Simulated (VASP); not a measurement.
Set up this calculation in VASP 6.6.1, as the native input.

- Task: single point
- Functional: PBE
- Dispersion: D3(BJ)
- Potentials or basis: VASP PAW PBE potentials, release 64 (Mo_sv, N)
- Cutoff: 520 eV
- k mesh: 12 × 12 × 1
- Occupations: gaussian, width 0.1 eV
- Spin: no spin polarisation
- Dipole correction: yes
- Further INCAR settings: ALGO = Normal; EDIFF = 1e-06; NBANDS = 42; NELMDL = -8

The structure of Mo2N lies in POSCAR:

```
Mo2N
1.0
    2.7716718250      0.0000000000      0.0000000000
   -1.3858359125      2.4003382114      0.0000000000
    0.0000000000      0.0000000000     23.1417469600
Mo N
4 2
Direct
    0.3333333333      0.6666666667      0.3163492148
    0.6666666667      0.3333333333      0.1944537726
    0.0000000000      1.3333333333      0.6046106625
    0.3333333333      1.0000000000      0.4827152202
    0.0000000000      0.0000000000      0.2554014937
   -0.3333333333      0.6666666667      0.5436629413
```

This cell differs from its parent crystal: layers slid over each other.

These files were run (other wordings do the same):

INCAR

```
ALGO = Normal
DIPOL = 0.5 0.5 0.400
EDIFF = 1E-6
ENCUT = 520
GGA = PE
GGA_COMPAT = False
IDIPOL = 3
ISIF = 2
ISMEAR = 0
IVDW = 12
LASPH = True
LCHARG = True
LDIPOL = True
LELF = True
LREAL = False
LVACPOTAV = True
LVHAR = True
LWAVE = False
NBANDS = 42
NELM = 120
NELMDL = -8
PREC = Accurate
SIGMA = 0.1
```

KPOINTS

```
k-points
0
Gamma
  12 12 1
```

Potentials or basis: VASP PAW PBE potentials, release 64 (Mo_sv, N).

Run with:

```bash
$ cat potpaw_PBE.64/Mo_sv/POTCAR potpaw_PBE.64/N/POTCAR > POTCAR
$ mpirun -np 1 vasp_std > vasp.out
```

Results of the run:

```yaml
Largest_force: 1.015 eV/Å
Band_gap_on_the_k_mesh: zero (bands 33 and 34 overlap by 1.61 eV)
Dispersion_energy_per_atom: -0.394 eV
```

Caveat: the cell differs from its parent crystal (layers slid over each other).

Run time: 24 min on 1 thread of Oxide Virtual Turin-like Processor (shared host), peak memory 0.52 GiB.
